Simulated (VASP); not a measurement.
Here is a VASP 6.6.1 calculation.

Contents of INCAR:

```
SYSTEM = BaZrO3
PREC = Accurate ; ENCUT = 600
EDIFF = 1E-6 ; ISMEAR = 0
SIGMA = 0.1 ; LREAL = .False.
LASPH = .True. ; NELM = 120
ALGO = Normal ; ISIF = 2
LWAVE = .False. ; LCHARG = .False.
GGA = PE ; IVDW = 12
NBANDS = 28 ; GGA_COMPAT = .False.
```

File KPOINTS:

```
regular mesh
0
Gamma
  4 4 4
  0 0 0
```

Contents of POSCAR:

```
BaZrO3
1.0
    4.2000000000      0.0000000000      0.0000000000
    0.0000000000      4.2000000000      0.0000000000
    0.0000000000      0.0000000000      4.2000000000
Ba Zr O
1 1 3
Direct
    0.0000000000      0.0000000000      0.0000000000
    0.5000000000      0.5000000000      0.5000000000
    0.5000000000      0.5000000000      0.0000000000
    0.0000000000      0.5000000000      0.5000000000
    0.5000000000      0.0000000000      0.5000000000
```

Potentials or basis: VASP PAW PBE potentials, release 64 (Ba_sv, Zr_sv, O).

Command:

```bash
$ cat potpaw_PBE.64/Ba_sv/POTCAR potpaw_PBE.64/Zr_sv/POTCAR potpaw_PBE.64/O/POTCAR > POTCAR
$ mpirun -np 1 vasp_std > vasp.out
```

Task: Estimate the pressure.

Result: 1.2 GPa.

Task: Estimate the band gap on the k mesh.

Result: 3.17 eV (least direct gap 3.40 eV).

Task: Predict the dispersion energy per atom.

Result: -0.244 eV.

Caveat: spin-orbit coupling is left out, which moves the levels of the heavy elements. A k mesh can miss the band edges.

The PBE+D3(BJ) single point behind this (5 atoms in its input) needed 24 s of wall time on one MPI rank of Intel Xeon 8481C. The host was shared with other jobs.
